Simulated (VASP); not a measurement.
# TiSi2 (Immm) in VASP: single point with PBEsol

Aim: the single point of TiSi2 with PBEsol.

All numbers are computed with VASP 6.6.1; they aren't measurements. Logs are shortened: lines on timing, memory, paths and dates and some standing lists are left out, and cuts for length are marked.

## 1. The cell of the first run

Symmetry: Immm, No. 71, orthorhombic system. Conventional cell: a = 2.946 Å, b = 3.424 Å, c = 8.424 Å, α = 90.00°, β = 90.00°, γ = 90.00°. Ti (site symmetry mmm) has 10 Si at 2.67 to 2.78 Å and 4 Ti at 2.95 to 3.42 Å within 3.5 Å. Within 3.5 Å of Si (site symmetry mm2) lie 9 Si at 2.63 to 3.42 Å and 5 Ti at 2.67 to 2.78 Å.

## 2. Single point, PBEsol

File POSCAR:

```
TiSi2
1.0
   -1.4728720000      1.7121300000      4.2120830000
    1.4728720000     -1.7121300000      4.2120830000
    1.4728720000      1.7121300000     -4.2120830000
Ti Si
1 2
Direct
    0.0000000000      0.0000000000      0.0000000000
    0.6700780000      0.6700780000      0.0000000000
    0.3299220000      0.3299220000      0.0000000000
```

File INCAR.step1:

```
SYSTEM = TiSi2
ALGO = Normal
EDIFF = 1E-6
ENCUT = 520
GGA = PS
ISIF = 2
ISMEAR = -1
LASPH = .True.
LCHARG = .True.
LMAXMIX = 4
LREAL = .False.
LWAVE = .False.
NBANDS = 17
NELM = 80
PREC = Accurate
SIGMA = 0.05
```

File KPOINTS.step1:

```
k-points
0
Gamma
  12 12 12
  0 0 0
```

File INCAR.step2:

```
SYSTEM = TiSi2
ALGO = Normal
EDIFF = 1E-6
ENCUT = 520
GGA = PS
ICHARG = 11
ISIF = 2
ISMEAR = -5
LASPH = .True.
LCHARG = .False.
LMAXMIX = 4
LORBIT = 10
LREAL = .False.
LWAVE = .False.
NBANDS = 17
NEDOS = 2001
NELM = 80
PREC = Accurate
SIGMA = 0.05
```

File KPOINTS.step2:

```
k-points
0
Gamma
  18 18 18
  0 0 0
```

Potentials or basis: VASP PAW PBE potentials, release 64 (Ti_sv, Si).

Command:

```console
$ cat potpaw_PBE.64/Ti_sv/POTCAR potpaw_PBE.64/Si/POTCAR > POTCAR
$ cp INCAR.step1 INCAR
$ cp KPOINTS.step1 KPOINTS
$ mpirun -np 1 vasp_std > vasp.out
$ cp INCAR.step2 INCAR
$ cp KPOINTS.step2 KPOINTS
$ mpirun -np 1 vasp_std > vasp.out
```

OUTCAR:

```text
SYSTEM = TiSi2
   EDIFF = 1E-6
   ENCUT = 520
   GGA = PS
   ICHARG = 11
   ISIF = 2
   ISMEAR = -5
   LASPH = .True.
   LORBIT = 10
   LREAL = .False.
   NELM = 80
   PREC = Accurate

 ion  position               nearest neighbor table
   1  0.000  0.000  0.000-   2 2.67   2 2.67   2 2.67   3 2.67   2 2.67   3 2.67   3 2.67   3 2.67
                             2 2.78   3 2.78
   2  0.670  0.670  0.000-   3 2.63   3 2.63   3 2.63   3 2.63   1 2.67   1 2.67   1 2.67   1 2.67
                             1 2.78   3 2.87
   3  0.330  0.330  0.000-   2 2.63   2 2.63   2 2.63   2 2.63   1 2.67   1 2.67   1 2.67   1 2.67
                             1 2.78   2 2.87

  LATTYP: Found a body centered orthorhombic cell.
 ALAT       =     2.9457440000
 B/A-ratio  =     1.1624431723
 C/A-ratio  =     2.8597753233

  Lattice vectors:

 A1 = (  -1.4728720000,   1.7121300000,   4.2120830000)
 A2 = (   1.4728720000,  -1.7121300000,   4.2120830000)
 A3 = (   1.4728720000,   1.7121300000,  -4.2120830000)

Analysis of symmetry for initial positions (statically):
=====================================================================
 Subroutine PRICEL returns:
 Original cell was already a primitive cell.

 Routine SETGRP: Setting up the symmetry group for a
 body centered orthorhombic supercell.

 Subroutine GETGRP returns: Found  8 space group operations
 (whereof  8 operations were pure point group operations)
 out of a pool of  8 trial point group operations.

The static configuration has the point symmetry D_2h.

Analysis of symmetry for dynamics (positions and initial velocities):
=====================================================================
 Subroutine PRICEL returns:
 Original cell was already a primitive cell.

 Routine SETGRP: Setting up the symmetry group for a
 body centered orthorhombic supercell.

 Subroutine GETGRP returns: Found  8 space group operations
 (whereof  8 operations were pure point group operations)
 out of a pool of  8 trial point group operations.

The dynamic configuration has the point symmetry D_2h.

 Subroutine INISYM returns: Found  8 space group operations
 (whereof  8 operations are pure point group operations),
 and found     1 'primitive' translations

----------------------------------------------------------------------------------------

                                     Primitive cell

  volume of cell :      42.4873

  direct lattice vectors                    reciprocal lattice vectors
    -1.472872000  1.712130000  4.212083000     0.000000000  0.292033899  0.118706113
     1.472872000 -1.712130000  4.212083000     0.339472812  0.000000000  0.118706113
     1.472872000  1.712130000 -4.212083000     0.339472812  0.292033899  0.000000000

  length of vectors
     4.779370698  4.779370698  4.779370698     0.315237909  0.359628880  0.447800836

  position of ions in fractional coordinates (direct lattice)
     0.000000000  0.000000000  0.000000000
     0.670078000  0.670078000  0.000000000
     0.329922000  0.329922000  0.000000000

  ion indices of the primitive-cell ions
   primitive index   ion index
                 1           1
                 2           2
                 3           3

----------------------------------------------------------------------------------------

 KPOINTS: k-points

Automatic generation of k-mesh.
 Grid dimensions read from file:
 generate k-points for:   18   18   18

 Generating k-lattice:

  Cartesian coordinates                     Fractional coordinates (reciprocal lattice)
     0.000000000  0.016224106  0.006594784     0.055555556  0.000000000  0.000000000
     0.018859601  0.000000000  0.006594784     0.000000000  0.055555556  0.000000000
     0.018859601  0.016224106  0.000000000     0.000000000  0.000000000  0.055555556

  Length of vectors
     0.017513217  0.019979382  0.024877824

  Shift w.r.t. Gamma in fractional coordinates (k-lattice)
     0.000000000  0.000000000  0.000000000

 TETIRR: Found  14670 inequivalent tetrahedra from    34992

 Subroutine IBZKPT returns following result:
 ===========================================

 Found    865 irreducible k-points:

 Following reciprocal coordinates:
            Coordinates               Weight
  0.000000  0.000000  0.000000      1.000000
  0.055556  0.000000 -0.000000      4.000000
  0.111111  0.000000 -0.000000      4.000000
  0.166667  0.000000 -0.000000      4.000000
  0.222222  0.000000 -0.000000      4.000000
  0.277778  0.000000  0.000000      4.000000
[... 16 lines left out ...]
 -0.333333  0.055556 -0.000000      8.000000
 -0.277778  0.055556  0.000000      8.000000
 [... further k-points ...]
   k-points           NKPTS =    865   k-points in BZ     NKDIM =    865   number of bands    NBANDS=     17
   number of dos      NEDOS =   2001   number of ions     NIONS =      3
   total plane-waves  NPLWV =  46656
   dimension x,y,z NGX =    36 NGY =   36 NGZ =   36
   dimension x,y,z NGXF=    72 NGYF=   72 NGZF=   72
   ions per type =               1   2
   NGX,Y,Z   is equivalent  to a cutoff of  12.52, 12.52, 12.52 a.u.
   NGXF,Y,Z  is equivalent  to a cutoff of  25.04, 25.04, 25.04 a.u.
 SYSTEM =  TiSi2
   PREC   = accura    normal or accurate (medium, high low for compatibility)
   ISTART =      0    job   : 0-new  1-cont  2-samecut
   ICHARG =     11    charge: 1-file 2-atom 10-const
   ISPIN  =      1    spin polarized calculation?
   LNONCOLLINEAR =      F non collinear calculations
   LSORBIT =      F    spin-orbit coupling
   LASPH  =      T    aspherical Exc in radial PAW
   ENCUT  =  520.0 eV  38.22 Ry    6.18 a.u.   8.89  8.89  8.89*2*pi/ulx,y,z
   NELM   =     80;   NELMIN=  2; NELMDL=  0     # of ELM steps
   EDIFF  = 0.1E-05   stopping-criterion for ELM
   LREAL  =      F    real-space projection
[... 7 lines left out ...]
   TEBEG  =    0.0;   TEEND  =   0.0 temperature during run
   PSTRESS=    0.0 pullay stress
   NELECT =      20.0000    total number of electrons
   NUPDOWN=      -1.0000    fix difference up-down
   EMIN   =  10.00;   EMAX   =-10.00  energy-range for DOS
   EFERMI =   0.00;   METHOD = LEGACY
   ISMEAR =    -5;   SIGMA  =   0.05  broadening in eV -4-tet -1-fermi 0-gaus
   EFERMI_NEDOS =   21; number of points for ismear=-14 and -15
   IALGO  =     38    algorithm
   IMIX   =      4    mixing-type and parameters
     AMIX     =   0.40;   BMIX     =  1.00
     AMIX_MAG =   1.60;   BMIX_MAG =  1.00
  volume/ion in A,a.u.               =      14.16        95.57
  Fermi-wavevector in a.u.,A,eV,Ry     =   1.273499  2.406564 22.065925  1.621800
  Thomas-Fermi vector in A             =   2.406319
   LORBIT       =     10    0 simple, 1 ext, 2 COOP (PROOUT), +10 PAW based schemes
   GGA     = PS    functional components
   LHFCALC =     F    Hartree Fock is set to
   AEXX    =    0.0000 exact exchange contribution
   IVDW    =     0    specifies the selected vdW correction
   LEPSILON=     F    determine dielectric tensor
   LRPA    =     F    only Hartree local field effects (RPA)
 non-spin polarized calculation
 Fermi weights with tetrahedron method with Bloechl corrections
  energy-cutoff  :      520.00
  volume of cell :       42.49
 maximum number of plane-waves:      1174

 number of electron      19.9999998 magnetization

 Free energy of the ion-electron system (eV)
  ---------------------------------------------------
  ext. energy  EPLUGINS =         0.00000000
  ---------------------------------------------------
  free energy    TOTEN  =       -21.32506341 eV

  energy without entropy =      -21.32506341  energy(sigma->0) =      -21.32506341

 E-fermi :   9.9073     XC(G=0): -11.7787

 val. band max:        9.9517773677   @ k =  -0.3889   0.4444   0.2778
 cond. band min:       9.8979770087   @ k =  -0.2222  -0.3333   0.1667
 fundamental gap:     -0.0538003591
 Fermi energy:         9.9073361523

 k-point     1 :       0.0000    0.0000    0.0000
  band No.  band energies     occupation
      1     -46.1094      2.00000
      2     -22.5433      2.00000
      3     -22.5206      2.00000
      4     -22.2672      2.00000
      5      -2.6333      2.00000
      6       5.1734      2.00000
[... 9 lines left out ...]
     16      15.3968      0.00000
     17      15.7133      0.00000

 k-point     2 :       0.0556    0.0000   -0.0000
  band No.  band energies     occupation
      1     -46.1092      2.00000
      2     -22.5431      2.00000
      3     -22.5235      2.00000
      4     -22.2670      2.00000
      5      -2.5880      2.00000
      6       5.0369      2.00000
[... 9 lines left out ...]
     16      15.3488      0.00000
     17      15.7704      0.00000

 k-point     3 :       0.1111    0.0000   -0.0000
  band No.  band energies     occupation
      1     -46.1086      2.00000
      2     -22.5425      2.00000
      3     -22.5320      2.00000
      4     -22.2665      2.00000
      5      -2.4529      2.00000
      6       4.7533      2.00000
[... 9 lines left out ...]
     16      15.2651      0.00000
     17      15.9364      0.00000

 k-point     4 :       0.1667    0.0000   -0.0000
  band No.  band energies     occupation
      1     -46.1078      2.00000
      2     -22.5450      2.00000
      3     -22.5413      2.00000
      4     -22.2656      2.00000
      5      -2.2302      2.00000
      6       4.3922      2.00000
[... 9 lines left out ...]
     16      15.7687      0.00000
     17      16.1963      0.00000
[... 343 lines left out ...]
      1     -46.1026      2.00000
      2     -22.6044      2.00000
      3     -22.5351      2.00000
      4     -22.2716      2.00000
      5      -0.5609      2.00000
      6       2.1596      2.00000
[... 9 lines left out ...]
     16      16.5749      0.00000
     17      18.2244      0.00000

 k-point    23 :      -0.3333    0.0556   -0.0000
  band No.  band energies     occupation
      1     -46.1034      2.00000
      2     -22.5917      2.00000
      3     -22.5360      2.00000
      4     -22.2726      2.00000
      5      -1.0802      2.00000
      6       2.8575      2.00000
[... 9 lines left out ...]
     16      17.0355      0.00000
     17      17.9668      0.00000

 k-point    24 :      -0.2778    0.0556    0.0000
  band No.  band energies     occupation
      1     -46.1045      2.00000
      2     -22.5761      2.00000
      3     -22.5372      2.00000
      4     -22.2737      2.00000
      5      -1.5323      2.00000
      6       3.5392      2.00000
[... 9 lines left out ...]
     16      17.3288      0.00000
     17      17.5929      0.00000

 [... further k-points ...]

------------------------ aborting loop because EDIFF is reached ----------------------------------------

  FORCE on cell =-STRESS in cart. coord.  units (eV):
  Direction    XX          YY          ZZ          XY          YZ          ZX
  --------------------------------------------------------------------------------------
  -------------------------------------------------------------------------------------
  Total       -0.7613635     -0.9392807     -1.1112285     -0.0000000      0.0000000      0.0000000
  in kB      -28.7107140    -35.4198987    -41.9039817     -0.0000000      0.0000000      0.0000000
  external PRESSURE =     -35.3448648 kB  Pullay stress =       0.0000000 kB

 VOLUME and BASIS-vectors are now :
 -----------------------------------------------------------------------------
  energy-cutoff  :      520.00
  volume of cell :       42.49
      direct lattice vectors                 reciprocal lattice vectors
    -1.472872000  1.712130000  4.212083000     0.000000000  0.292033899  0.118706113
     1.472872000 -1.712130000  4.212083000     0.339472812  0.000000000  0.118706113
     1.472872000  1.712130000 -4.212083000     0.339472812  0.292033899  0.000000000

 POSITION                                       TOTAL-FORCE (eV/Angst)
 -----------------------------------------------------------------------------------
      0.00000      0.00000      0.00000        -0.000000      0.000000     -0.000000
      0.00000      0.00000      5.64485         0.000000      0.000000     -0.040965
      0.00000      0.00000      2.77932        -0.000000     -0.000000      0.040965
 -----------------------------------------------------------------------------------
    total drift:                               -0.000000      0.000000     -0.000000

  FREE ENERGIE OF THE ION-ELECTRON SYSTEM (eV)
  ---------------------------------------------------
  free  energy   TOTEN  =       -21.3250634071 eV

  energy  without entropy=      -21.3250634071  energy(sigma->0) =      -21.32506341

 total charge

# of ion       s       p       d       tot
------------------------------------------
    1        2.184   6.168   2.021  10.372
    2        0.777   0.823   0.000   1.600
    3        0.777   0.823   0.000   1.600
--------------------------------------------------
tot          3.738   7.814   2.021  13.572
```

It took 8.9 min on 1 thread of AMD EPYC 9R45 (Zen 5), shared host; peak memory 0.65 GiB.

What came out:

| Item | Value |
| --- | --- |
| Valence electrons inside the program's atomic spheres | Ti 10.37; Si 1.60 |

Caveat: the PAW data sets were made with another functional, which shifts forces and pressure a little.
